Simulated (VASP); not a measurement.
# Mo (Im-3m) in VASP: elastic constants with PBE

Aim: the elastic constants of Mo with PBE.

Program: VASP 6.6.1. These are calculated values, not measurements. Logs are shortened: lines on timing, memory, paths and dates and some standing lists are left out, and cuts for length are marked.

## 1. The cell of the first run

Symmetry: Im-3m, No. 229, cubic system. The conventional cell has a = 3.085 Å, b = 3.085 Å, c = 3.085 Å, α = 90.00°, β = 90.00°, γ = 90.00°. Mo (site symmetry m-3m) has 14 Mo at 2.67 to 3.09 Å within 3.5 Å.

## 2. Elastic constants, PBE

File INCAR:

```
SYSTEM = Mo
PREC = Accurate
ENCUT = 600
EDIFF = 1E-8
ISMEAR = -1
SIGMA = 0.1
LREAL = .False.
LASPH = .True.
NELM = 60
ALGO = Normal
ISIF = 3
LWAVE = .False.
LCHARG = .False.
GGA = PE
IBRION = 6
NFREE = 2
POTIM = 0.015
NSW = 1
```

File KPOINTS:

```
Automatic mesh
0
Gamma
  18 18 18
  0 0 0
```

File POSCAR:

```
Mo
1.0
   -1.5426868161      1.5426868161      1.5426868161
    1.5426868161     -1.5426868161      1.5426868161
    1.5426868161      1.5426868161     -1.5426868161
Mo
1
Direct
    0.0000000000      0.0000000000      0.0000000000
```

Potentials or basis: VASP PAW PBE potentials, release 64 (Mo_sv).

Started as:

```console
cat potpaw_PBE.64/Mo_sv/POTCAR > POTCAR
mpirun -np 1 vasp_std > vasp.out
```

OUTCAR:

```text
SYSTEM = Mo
   PREC = Accurate
   ENCUT = 600
   EDIFF = 1E-8
   ISMEAR = -1
   LREAL = .False.
   LASPH = .True.
   NELM = 60
   ISIF = 3
   GGA = PE
   IBRION = 6
   NFREE = 2
   POTIM = 0.015
   NSW = 1

 ion  position               nearest neighbor table
   1  0.000  0.000  0.000-

  LATTYP: Found a body centered cubic cell.
 ALAT       =     3.0853736322

  Lattice vectors:

 A1 = (  -1.5426868161,   1.5426868161,   1.5426868161)
 A2 = (   1.5426868161,  -1.5426868161,   1.5426868161)
 A3 = (   1.5426868161,   1.5426868161,  -1.5426868161)

Analysis of symmetry for initial positions (statically):
=====================================================================
 Subroutine PRICEL returns:
 Original cell was already a primitive cell.

 Routine SETGRP: Setting up the symmetry group for a
 body centered cubic supercell.

 Subroutine GETGRP returns: Found 48 space group operations
 (whereof 48 operations were pure point group operations)
 out of a pool of 48 trial point group operations.

The static configuration has the point symmetry O_h .

Analysis of symmetry for dynamics (positions and initial velocities):
=====================================================================
 Subroutine PRICEL returns:
 Original cell was already a primitive cell.

 Routine SETGRP: Setting up the symmetry group for a
 body centered cubic supercell.

 Subroutine GETGRP returns: Found 48 space group operations
 (whereof 48 operations were pure point group operations)
 out of a pool of 48 trial point group operations.

The dynamic configuration has the point symmetry O_h .

 Subroutine INISYM returns: Found 48 space group operations
 (whereof 48 operations are pure point group operations),
 and found     1 'primitive' translations

----------------------------------------------------------------------------------------

                                     Primitive cell

  volume of cell :      14.6857

  direct lattice vectors                    reciprocal lattice vectors
    -1.542686816  1.542686816  1.542686816     0.000000000  0.324109855  0.324109855
     1.542686816 -1.542686816  1.542686816     0.324109855  0.000000000  0.324109855
     1.542686816  1.542686816 -1.542686816     0.324109855  0.324109855  0.000000000

  length of vectors
     2.672011946  2.672011946  2.672011946     0.458360552  0.458360552  0.458360552

  position of ions in fractional coordinates (direct lattice)
     0.000000000  0.000000000  0.000000000

  ion indices of the primitive-cell ions
   primitive index   ion index
                 1           1

----------------------------------------------------------------------------------------

 KPOINTS: Automatic mesh

Automatic generation of k-mesh.
 Grid dimensions read from file:
 generate k-points for:   18   18   18

 Generating k-lattice:

  Cartesian coordinates                     Fractional coordinates (reciprocal lattice)
     0.000000000  0.018006103  0.018006103     0.055555556  0.000000000  0.000000000
     0.018006103  0.000000000  0.018006103     0.000000000  0.055555556  0.000000000
     0.018006103  0.018006103  0.000000000     0.000000000  0.000000000  0.055555556
[... 94 lines left out ...]
   NGX = 11   NGY = 11   NGZ = 11

--------------------------------------- Ionic step        1  -------------------------------------------

 number of electron      13.9999999 magnetization

 Free energy of the ion-electron system (eV)
  ---------------------------------------------------
  ext. energy  EPLUGINS =         0.00000000
  ---------------------------------------------------
  free energy    TOTEN  =       -10.86808524 eV

  energy without entropy =      -10.84734674  energy(sigma->0) =      -10.85771599

------------------------ aborting loop because EDIFF is reached ----------------------------------------

  FORCE on cell =-STRESS in cart. coord.  units (eV):
  Direction    XX          YY          ZZ          XY          YZ          ZX
  --------------------------------------------------------------------------------------
  -------------------------------------------------------------------------------------
  Total        2.0703130      2.0703130      2.0703130     -0.0000000     -0.0000000      0.0000000
  in kB      225.8672624    225.8672624    225.8672624     -0.0000000     -0.0000000      0.0000000
  external PRESSURE =     225.8672624 kB  Pullay stress =       0.0000000 kB
[... 86 lines left out ...]
  FREE ENERGIE OF THE ION-ELECTRON SYSTEM (eV)
  ---------------------------------------------------
  free  energy   TOTEN  =       -10.8307525967 eV

  energy  without entropy=      -10.8099301827  energy(sigma->0) =      -10.82034139

[... ionic steps 4 to 12 ...]

--------------------------------------- Ionic step       13  -------------------------------------------

 number of electron      13.9999999 magnetization

------------------------ aborting loop because EDIFF is reached ----------------------------------------
[... 65 lines left out ...]
--------------------------------------- Ionic step       15  -------------------------------------------

 number of electron      13.9999999 magnetization

 Free energy of the ion-electron system (eV)
  ---------------------------------------------------
  ext. energy  EPLUGINS =         0.00000000
  ---------------------------------------------------
  free energy    TOTEN  =       -10.86808595 eV

  energy without entropy =      -10.84734744  energy(sigma->0) =      -10.85771669

 E-fermi :  13.6439     XC(G=0): -13.7460

 val. band max:       13.6412544125   @ k =  -0.3889   0.4444   0.2778
 cond. band min:      13.7024642822   @ k =  -0.3333   0.3889   0.2778
 fundamental gap:      0.0612098696
 Fermi energy:        13.6438916861

 k-point     1 :       0.0000    0.0000    0.0000
  band No.  band energies     occupation
      1     -47.6730      2.00000
      2     -20.7800      2.00000
      3     -20.7800      2.00000
      4     -20.7800      2.00000
      5       6.1965      2.00000
      6      12.1345      2.00000
      7      12.1345      2.00000
      8      12.1345      2.00000
      9      15.3991      0.00000
     10      15.3991      0.00000
     11      28.5429      0.00000
[... 309 lines left out ...]
 k-point    24 :       0.3889    0.1111    0.0000
  band No.  band energies     occupation
      1     -47.3331      2.00000
      2     -22.3760      2.00000
      3     -21.3660      2.00000
      4     -20.8711      2.00000
      5       8.3664      2.00000
      6      10.0928      2.00000
      7      13.7380      0.56148
      8      15.3222      0.00000
      9      16.5890      0.00000
     10      19.5035      0.00000
     11      26.1552      0.00000

 [... further k-points ...]
[... 5 lines left out ...]
  --------------------------------------------------------------------------------------
  -------------------------------------------------------------------------------------
  Total        2.0703669      2.0703669      2.0703669     -0.0000000      0.0000000      0.0000000
  in kB      225.8731416    225.8731416    225.8731416     -0.0000000      0.0000000      0.0000000
  external PRESSURE =     225.8731416 kB  Pullay stress =       0.0000000 kB
[... 16 lines left out ...]
  FREE ENERGIE OF THE ION-ELECTRON SYSTEM (eV)
  ---------------------------------------------------
  free  energy   TOTEN  =       -10.8680859476 eV

  energy  without entropy=      -10.8473474401  energy(sigma->0) =      -10.85771669

 INTERNAL STRAIN TENSORS FROM STRAINED CELLS
 ============================================

 INTERNAL STRAIN TENSOR FOR ION    1 for displacements in x,y,z  (eV/Angst):
          X           Y           Z          XY          YZ          ZX
  --------------------------------------------------------------------------------
  x     0.00000     0.00000     0.00000     0.00000    -0.00000    -0.00000
  y     0.00000    -0.00000    -0.00000    -0.00000     0.00000     0.00000
  z     0.00000    -0.00000     0.00000     0.00000     0.00000     0.00000

 INTERNAL STRAIN TENSORS FROM DISPLACED ATOMS
 ============================================

 INTERNAL STRAIN TENSOR FOR ION    1 for displacements in x,y,z  (eV/Angst):
          X           Y           Z          XY          YZ          ZX
  --------------------------------------------------------------------------------
  x     0.00000     0.00000     0.00000     0.00000     0.00000     0.00000
  y     0.00000     0.00000     0.00000     0.00000     0.00000     0.00000
  z     0.00000     0.00000     0.00000     0.00000     0.00000     0.00000

 Eigenvectors and eigenvalues of the dynamical matrix
 ----------------------------------------------------

   1 f  =    0.000000 THz     0.000000 2PiTHz    0.000000 cm-1     0.000000 meV
             X         Y         Z           dx          dy          dz
      0.000000  0.000000  0.000000     1.000000    0.000000    0.000000

   2 f  =    0.000000 THz     0.000000 2PiTHz    0.000000 cm-1     0.000000 meV
             X         Y         Z           dx          dy          dz
      0.000000  0.000000  0.000000     0.000000    1.000000    0.000000

   3 f  =    0.000000 THz     0.000000 2PiTHz    0.000000 cm-1     0.000000 meV
             X         Y         Z           dx          dy          dz
      0.000000  0.000000  0.000000     0.000000    0.000000    1.000000

--------------------------------------------------------------------------------------------------------

 ELASTIC MODULI CONTR FROM IONIC RELAXATION (kBar)
 Direction    XX          YY          ZZ          XY          YZ          ZX
 --------------------------------------------------------------------------------
 XX           0.0000      0.0000      0.0000      0.0000      0.0000      0.0000
 YY           0.0000      0.0000      0.0000      0.0000      0.0000      0.0000
 ZZ           0.0000      0.0000      0.0000      0.0000      0.0000      0.0000
 XY           0.0000      0.0000      0.0000      0.0000      0.0000      0.0000
 YZ           0.0000      0.0000      0.0000      0.0000      0.0000      0.0000
 ZX           0.0000      0.0000      0.0000      0.0000      0.0000      0.0000
 --------------------------------------------------------------------------------

 TOTAL ELASTIC MODULI (kBar)
 Direction    XX          YY          ZZ          XY          YZ          ZX
 --------------------------------------------------------------------------------
 XX        5680.8972   2103.6007   2103.6007     -0.0000     -0.0000      0.0000
 YY        2103.6007   5680.8972   2103.6007     -0.0000     -0.0000      0.0000
 ZZ        2103.6007   2103.6007   5680.8972     -0.0000     -0.0000     -0.0000
 XY          -0.0000     -0.0000     -0.0000   1348.4419     -0.0000     -0.0000
 YZ          -0.0000     -0.0000     -0.0000     -0.0000   1348.4419     -0.0000
 ZX           0.0000      0.0000     -0.0000     -0.0000     -0.0000   1348.4419
 --------------------------------------------------------------------------------
```

Wall time 16 min (1 thread of AMD EPYC 9R45 (Zen 5), shared host); peak memory 0.58 GiB.

What came out:

```yaml
Elastic_constants_C11_C12_C44: 591, 233, 135 GPa
Voigt_bulk_modulus: 352 GPa
```

Elastic tensor in Voigt notation (GPa, in the Cartesian axes of the cell as first typed):
```
591 233 233   0   0   0
233 591 233   0   0   0
233 233 591   0   0   0
  0   0   0 135   0   0
  0   0   0   0 135   0
  0   0   0   0   0 135
```

Clamped-ion elastic tensor (GPa):
```
591 233 233   0   0   0
233 591 233   0   0   0
233 233 591   0   0   0
  0   0   0 135   0   0
  0   0   0   0 135   0
  0   0   0   0   0 135
```

On the elastic constants: the cell is under a pressure of 22.6 GPa, the mean of the first three numbers on OUTCAR's first "in kB" line. By convention, VASP's IBRION = 6 tables give the curvature of the energy in logarithmic strain, while the moduli and stability follow from the slopes of stress against strain. In a stressed cell the two differ by the pressure in the nine constants of the upper-left block (C11, C12, …, C33). So 22.6 GPa was added to those nine, and the others, such as C44, are unchanged. That makes C11 591 GPa in place of 568, and the Voigt bulk modulus 352 GPa in place of 330. The table in the OUTCAR excerpt is as VASP printed it.

Caveat: the cell is under stress, which shifts elastic constants.
